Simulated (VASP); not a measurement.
# CoO (I4/mmm) in VASP: single point with PBEsol

Aim: the single point of CoO with PBEsol.

Program: VASP 6.6.1. These are calculated values, not measurements. Logs are shortened: lines on timing, memory, paths and dates and some standing lists are left out, and cuts for length are marked.

### Step 1. The cell of the first run

The structure is tetragonal, space group I4/mmm (No. 139). The conventional cell has a = 2.973 Å, b = 2.973 Å, c = 4.123 Å, α = 90.00°, β = 90.00°, γ = 90.00°. Within 2.7 Å of Co (site symmetry 4/mmm) lie 6 O at 2.06 to 2.10 Å. Within 2.7 Å of O (site symmetry 4/mmm) lie 6 Co at 2.06 to 2.10 Å.

### Step 2. Single point, PBEsol, collinear spin, ferromagnetic start

The input, INCAR:

```
PREC = Accurate
ENCUT = 520
EDIFF = 1E-6
ISMEAR = 0
SIGMA = 0.1
LREAL = False
LASPH = True
NELM = 150
ALGO = Normal
ISIF = 2
LWAVE = False
LCHARG = False
ISPIN = 2
MAGMOM = 2.57 0.32
LORBIT = 11
LMAXMIX = 4
GGA = PS
NBANDS = 18
ISYM = 0
```

The input, KPOINTS:

```
Automatic mesh
0
Gamma
  12 12 17
```

The input, POSCAR:

```
CoO
1.0
    2.9726300482      0.0000000000      0.0000000000
    0.0000000000      2.9726300482      0.0000000000
    1.4863150241      1.4863150241      2.0614583552
Co O
1 1
Direct
    0.0000000000      0.0000000000      0.0000000000
    0.5000000000      0.5000000000      0.0000000000
```

Potentials or basis: VASP PAW PBE potentials, release 64 (Co, O).

On the command line:

```bash
$ cat potpaw_PBE.64/Co/POTCAR potpaw_PBE.64/O/POTCAR > POTCAR
$ mpirun -np 1 vasp_std > vasp.out
```

OUTCAR:

```text
PREC = Accurate
   ENCUT = 520
   EDIFF = 1E-6
   ISMEAR = 0
   LREAL = False
   LASPH = True
   NELM = 150
   ISIF = 2
   ISPIN = 2
   LORBIT = 11
   GGA = PS
   ISYM = 0

 ion  position               nearest neighbor table
   1  0.000  0.000  0.000-   2 2.06   2 2.06   2 2.10   2 2.10   2 2.10   2 2.10
   2  0.500  0.500  0.000-   1 2.06   1 2.06   1 2.10   1 2.10   1 2.10   1 2.10

IMPORTANT INFORMATION: All symmetrisations will be switched off!
NOSYMM: (Re-)initialisation of all symmetry stuff for point group C_1.

----------------------------------------------------------------------------------------

                                     Primitive cell

  volume of cell :      18.2161

  direct lattice vectors                    reciprocal lattice vectors
     2.972630048  0.000000000  0.000000000     0.336402440  0.000000000 -0.242546738
     0.000000000  2.972630048  0.000000000     0.000000000  0.336402440 -0.242546738
     1.486315024  1.486315024  2.061458355     0.000000000  0.000000000  0.485093476

  length of vectors
     2.972630048  2.972630048  2.944125550     0.414723428  0.414723428  0.485093476

  position of ions in fractional coordinates (direct lattice)
     0.000000000  0.000000000  0.000000000
     0.500000000  0.500000000  0.000000000

  ion indices of the primitive-cell ions
   primitive index   ion index
                 1           1
                 2           2

----------------------------------------------------------------------------------------

 KPOINTS: Automatic mesh

Automatic generation of k-mesh.
 Grid dimensions read from file:
 generate k-points for:   12   12   17

 Generating k-lattice:

  Cartesian coordinates                     Fractional coordinates (reciprocal lattice)
     0.028033537  0.000000000 -0.020212228     0.083333333  0.000000000  0.000000000
     0.000000000  0.028033537 -0.020212228     0.000000000  0.083333333  0.000000000
     0.000000000  0.000000000  0.028534910     0.000000000  0.000000000  0.058823529

  Length of vectors
     0.034560286  0.034560286  0.028534910

  Shift w.r.t. Gamma in fractional coordinates (k-lattice)
     0.000000000  0.000000000  0.000000000

 -----------------------------------------------------------------------------
|                                                                             |
|           W    W    AA    RRRRR   N    N  II  N    N   GGGG   !!!           |
|           W    W   A  A   R    R  NN   N  II  NN   N  G    G  !!!           |
|           W    W  A    A  R    R  N N  N  II  N N  N  G       !!!           |
|           W WW W  AAAAAA  RRRRR   N  N N  II  N  N N  G  GGG   !            |
|           WW  WW  A    A  R   R   N   NN  II  N   NN  G    G                |
|           W    W  A    A  R    R  N    N  II  N    N   GGGG   !!!           |
|                                                                             |
|     Your reciprocal lattice and k-lattice belong to different lattice       |
|     classes:                                                                |
|                                                                             |
|        The reciprocal lattice is body-centered tetragonal,                  |
|        whereas your k-lattice is base-centered monoclinic.                  |
|                                                                             |
|     Results are often still useful ...                                      |
|                                                                             |
 -----------------------------------------------------------------------------

 WARNING: IBZKPT: internal override: KBLOWUP is changed to .FALSE.
      ... skipping the blow-up phase ...

 Subroutine IBZKPT returns following result:
 ===========================================

 Found   1226 irreducible k-points:

 Following reciprocal coordinates:
            Coordinates               Weight
  0.000000  0.000000  0.000000      1.000000
  0.083333  0.000000 -0.000000      2.000000
  0.166667  0.000000 -0.000000      2.000000
  0.250000  0.000000 -0.000000      2.000000
  0.333333  0.000000  0.000000      2.000000
  0.416667  0.000000 -0.000000      2.000000
[... 16 lines left out ...]
  0.250000  0.166667 -0.000000      2.000000
  0.333333  0.166667 -0.000000      2.000000
 [... further k-points ...]
   k-points           NKPTS =   1226   k-points in BZ     NKDIM =   1226   number of bands    NBANDS=     18
   number of dos      NEDOS =    301   number of ions     NIONS =      2
   total plane-waves  NPLWV =  13824
   dimension x,y,z NGX =    24 NGY =   24 NGZ =   24
   dimension x,y,z NGXF=    48 NGYF=   48 NGZF=   48
   ions per type =               1   1
   NGX,Y,Z   is equivalent  to a cutoff of  13.42, 13.42, 13.55 a.u.
   NGXF,Y,Z  is equivalent  to a cutoff of  26.84, 26.84, 27.10 a.u.
 SYSTEM =  unknown system
   PREC   = accura    normal or accurate (medium, high low for compatibility)
   ISTART =      0    job   : 0-new  1-cont  2-samecut
   ICHARG =      2    charge: 1-file 2-atom 10-const
   ISPIN  =      2    spin polarized calculation?
   LNONCOLLINEAR =      F non collinear calculations
   LSORBIT =      F    spin-orbit coupling
   LASPH  =      T    aspherical Exc in radial PAW
   ENCUT  =  520.0 eV  38.22 Ry    6.18 a.u.   5.53  5.53  5.47*2*pi/ulx,y,z
   NELM   =    150;   NELMIN=  2; NELMDL= -5     # of ELM steps
   EDIFF  = 0.1E-05   stopping-criterion for ELM
   LREAL  =      F    real-space projection
   EDIFFG = 0.1E-04   stopping-criterion for IOM
   NSW    =      0    number of steps for IOM
   IBRION =     -1    ionic relax: 0-MD 1-quasi-New 2-CG
   NFREE  =      0    steps in history (QN), initial steepest desc. (CG)
   ISIF   =      2    stress and relaxation
   ISYM   =      0    0-nonsym 1-usesym 2-fastsym
   POTIM  = 0.5000    time-step for ionic-motion
   TEBEG  =    0.0;   TEEND  =   0.0 temperature during run
   PSTRESS=    0.0 pullay stress
   NELECT =      15.0000    total number of electrons
   NUPDOWN=      -1.0000    fix difference up-down
   EMIN   =  10.00;   EMAX   =-10.00  energy-range for DOS
   EFERMI =   0.00;   METHOD = LEGACY
   ISMEAR =     0;   SIGMA  =   0.10  broadening in eV -4-tet -1-fermi 0-gaus
   EFERMI_NEDOS =   21; number of points for ismear=-14 and -15
   IALGO  =     38    algorithm
   IMIX   =      4    mixing-type and parameters
     AMIX     =   0.40;   BMIX     =  1.00
     AMIX_MAG =   1.60;   BMIX_MAG =  1.00
  volume/ion in A,a.u.               =       9.11        61.46
  Fermi-wavevector in a.u.,A,eV,Ry     =   1.534451  2.899693 32.035479  2.354541
  Thomas-Fermi vector in A             =   2.641377
   LORBIT       =     11    0 simple, 1 ext, 2 COOP (PROOUT), +10 PAW based schemes
   GGA     = PS    functional components
   LHFCALC =     F    Hartree Fock is set to
   AEXX    =    0.0000 exact exchange contribution
   IVDW    =     0    specifies the selected vdW correction
   LEPSILON=     F    determine dielectric tensor
   LRPA    =     F    only Hartree local field effects (RPA)
 spin polarized calculation
 Gauss-broadening in eV      SIGMA  =   0.10
  energy-cutoff  :      520.00
  volume of cell :       18.22
 maximum number of plane-waves:       531
 NGX is ok and might be reduce to    24

 number of electron      14.9999997 magnetization       2.7420994

 Free energy of the ion-electron system (eV)
  ---------------------------------------------------
  ext. energy  EPLUGINS =         0.00000000
  ---------------------------------------------------
  free energy    TOTEN  =       -13.99724813 eV

  energy without entropy =      -13.97696089  energy(sigma->0) =      -13.98710451

 E-fermi :   8.6836     XC(G=0): -13.0044

 val. band max:        8.6835960575   @ k =   0.5000   0.2500   0.4706
 cond. band min:       8.6838051731   @ k =  -0.2500   0.4167   0.0000
 fundamental gap:      0.0002091156
 Fermi energy:         8.6835992400

 spin component 1

 k-point     1 :       0.0000    0.0000    0.0000
  band No.  band energies     occupation
      1     -12.1292      1.00000
      2       5.1345      1.00000
      3       5.1928      1.00000
      4       5.1930      1.00000
      5       5.4281      1.00000
      6       5.4350      1.00000
[... 10 lines left out ...]
     17      31.5481      0.00000
     18      33.7738      0.00000

 k-point     2 :       0.0833    0.0000   -0.0000
  band No.  band energies     occupation
      1     -12.0478      1.00000
      2       4.4098      1.00000
      3       4.4542      1.00000
      4       4.4798      1.00000
      5       5.5260      1.00000
      6       5.6092      1.00000
[... 10 lines left out ...]
     17      31.9399      0.00000
     18      35.0807      0.00000

 k-point     3 :       0.1667    0.0000   -0.0000
  band No.  band energies     occupation
      1     -11.8176      1.00000
      2       3.1963      1.00000
      3       3.6975      1.00000
      4       3.7392      1.00000
      5       5.6800      1.00000
      6       5.7579      1.00000
[... 10 lines left out ...]
     17      34.0136      0.00000
     18      37.3155      0.00000

 k-point     4 :       0.2500    0.0000   -0.0000
  band No.  band energies     occupation
      1     -11.4811      1.00000
      2       1.9387      1.00000
      3       3.0691      1.00000
      4       3.1184      1.00000
      5       5.8974      1.00000
      6       5.9612      1.00000
[... 375 lines left out ...]
      4       3.4323      1.00000
      5       5.8829      1.00000
      6       5.9330      1.00000
[... 10 lines left out ...]
     17      37.0689      0.00000
     18      39.0451      0.00000

 k-point    23 :       0.2500    0.1667   -0.0000
  band No.  band energies     occupation
      1     -11.0759      1.00000
      2       1.0496      1.00000
      3       2.4855      1.00000
      4       2.8995      1.00000
      5       6.0466      1.00000
      6       6.0856      1.00000
[... 10 lines left out ...]
     17      37.2259      0.00000
     18      38.5129      0.00000

 k-point    24 :       0.3333    0.1667   -0.0000
  band No.  band energies     occupation
      1     -10.8100      1.00000
      2       0.5437      1.00000
      3       2.3183      1.00000
      4       2.4405      1.00000
      5       6.2051      1.00000
      6       6.2367      1.00000
[... 10 lines left out ...]
     17      37.2673      0.00000
     18      38.2773      0.00000

 [... further k-points ...]

 spin component 2

 k-point     1 :       0.0000    0.0000    0.0000
  band No.  band energies     occupation
      1     -11.6536      1.00000
      2       5.6519      1.00000
      3       5.7459      1.00000
      4       5.7463      1.00000
      5       7.4005      1.00000
      6       7.4008      1.00000
[... 10 lines left out ...]
     17      32.4622      0.00000
     18      34.5993      0.00000

 k-point     2 :       0.0833    0.0000   -0.0000
  band No.  band energies     occupation
      1     -11.5704      1.00000
      2       5.0799      1.00000
      3       5.4080      1.00000
      4       5.4633      1.00000
      5       7.5069      1.00000
      6       7.5298      1.00000
[... 10 lines left out ...]
     17      32.7661      0.00000
     18      35.9358      0.00000

 k-point     3 :       0.1667    0.0000   -0.0000
  band No.  band energies     occupation
      1     -11.3352      1.00000
      2       3.8413      1.00000
      3       4.8392      1.00000
      4       4.8960      1.00000
      5       7.7264      1.00000
      6       7.7413      1.00000
[... 10 lines left out ...]
     17      34.6380      0.00000
     18      38.1920      0.00000

 k-point     4 :       0.2500    0.0000   -0.0000
  band No.  band energies     occupation
      1     -10.9909      1.00000
      2       2.5433      1.00000
      3       4.2728      1.00000
      4       4.3310      1.00000
      5       7.9946      1.00000
      6       7.9971      1.00000
[... 375 lines left out ...]
      4       4.2172      1.00000
      5       7.8418      1.00000
      6       8.2863      1.00000
[... 10 lines left out ...]
     17      37.8059      0.00000
     18      39.5724      0.00000

 k-point    23 :       0.2500    0.1667   -0.0000
  band No.  band energies     occupation
      1     -10.5715      1.00000
      2       1.7065      1.00000
      3       3.6986      1.00000
      4       3.7535      1.00000
      5       8.0464      1.00000
      6       8.4122      0.99994
[... 10 lines left out ...]
     17      37.7215      0.00000
     18      39.1301      0.00000

 k-point    24 :       0.3333    0.1667   -0.0000
  band No.  band energies     occupation
      1     -10.2953      1.00000
      2       1.1381      1.00000
      3       3.3164      1.00000
      4       3.5600      1.00000
      5       8.2790      1.00000
      6       8.4867      0.99732
[... 10 lines left out ...]
     17      37.7450      0.00000
     18      38.7700      0.00000

 [... further k-points ...]

------------------------ aborting loop because EDIFF is reached ----------------------------------------

  FORCE on cell =-STRESS in cart. coord.  units (eV):
  Direction    XX          YY          ZZ          XY          YZ          ZX
  --------------------------------------------------------------------------------------
  -------------------------------------------------------------------------------------
  Total       -0.2321496     -0.2321658     -0.1436753     -0.0024901      0.0016108      0.0016098
  in kB      -20.4184234    -20.4198538    -12.6367772     -0.2190113      0.1416755      0.1415869
  external PRESSURE =     -17.8250181 kB  Pullay stress =       0.0000000 kB

 VOLUME and BASIS-vectors are now :
 -----------------------------------------------------------------------------
  energy-cutoff  :      520.00
  volume of cell :       18.22
      direct lattice vectors                 reciprocal lattice vectors
     2.972630048  0.000000000  0.000000000     0.336402440  0.000000000 -0.242546738
     0.000000000  2.972630048  0.000000000     0.000000000  0.336402440 -0.242546738
     1.486315024  1.486315024  2.061458355     0.000000000  0.000000000  0.485093476

 POSITION                                       TOTAL-FORCE (eV/Angst)
 -----------------------------------------------------------------------------------
      0.00000      0.00000      0.00000         0.000000      0.000000     -0.000000
      1.48632      1.48632      0.00000        -0.000000     -0.000000      0.000000
 -----------------------------------------------------------------------------------
    total drift:                                0.000000      0.000000      0.000000

  FREE ENERGIE OF THE ION-ELECTRON SYSTEM (eV)
  ---------------------------------------------------
  free  energy   TOTEN  =       -13.9972481343 eV

  energy  without entropy=      -13.9769608933  energy(sigma->0) =      -13.98710451

 total charge

# of ion       s       p       d       tot
------------------------------------------
    1        0.314   0.402   7.203   7.919
    2        1.552   3.422   0.000   4.974
--------------------------------------------------
tot          1.866   3.824   7.203  12.893

 magnetization (x)

# of ion       s       p       d       tot
------------------------------------------
    1        0.021   0.019   2.383   2.422
    2        0.031   0.243   0.000   0.273
--------------------------------------------------
tot          0.051   0.262   2.383   2.696
```

Run time: 21 min. Hardware: 1 thread of Oxide Virtual Turin-like, shared host; peak memory 0.64 GiB.

Results:

| Item | Value |
| --- | --- |
| Free energy | -13.9972 eV |
| Pressure | -1.8 GPa |
| Net moment | 2.74 μB per cell |
| Site moments | Co +2.42; O +0.27 μB |
| Valence electrons inside the program's atomic spheres | Co 7.92; O 4.97 |

Stress tensor (GPa, compression positive):
```
-2.04 -0.02  0.01
-0.02 -2.04  0.01
 0.01  0.01 -1.26
```

Levels at points of the mesh, in eV from the Fermi level:
Spin up:
```
           k point  band 7  band 8  band 9  band 10  band 11  band 12
(0.00, 0.00, 0.00)   -3.21   -3.21   -3.05     1.17    16.74    18.38
(0.50, 0.00, 0.00)   -1.75    0.19    0.33     4.97     9.74    13.39
(0.00, 0.50, 0.00)   -1.75    0.19    0.33     4.97     9.74    13.39
(0.50, 0.50, 0.00)   -2.22   -2.01   -1.96     6.11     9.90    11.84
```
Spin down:
```csv
k point,band 2,band 3,band 4,band 5,band 6,band 7,band 8,band 9,band 10,band 11
"(0.00, 0.00, 0.00)",-3.03,-2.94,-2.94,-1.28,-1.28,-1.18,-0.28,-0.24,1.70,16.70
"(0.50, 0.00, 0.00)",-8.29,-5.24,-5.18,-0.18,-0.13,0.18,2.61,2.71,5.26,10.49
"(0.00, 0.50, 0.00)",-8.29,-5.24,-5.18,-0.18,-0.13,0.18,2.61,2.71,5.26,10.49
"(0.50, 0.50, 0.00)",-7.05,-4.37,-4.20,-2.54,0.12,0.17,0.24,0.87,6.92,10.37
```

Caveat: the PAW data sets were made with another functional, which shifts forces and pressure a little; a cell with one magnetic atom can't hold antiferromagnetic order, which such compounds often take; semilocal functionals often make such compounds metallic where correlation or magnetic order opens a gap, which also shifts bond lengths.
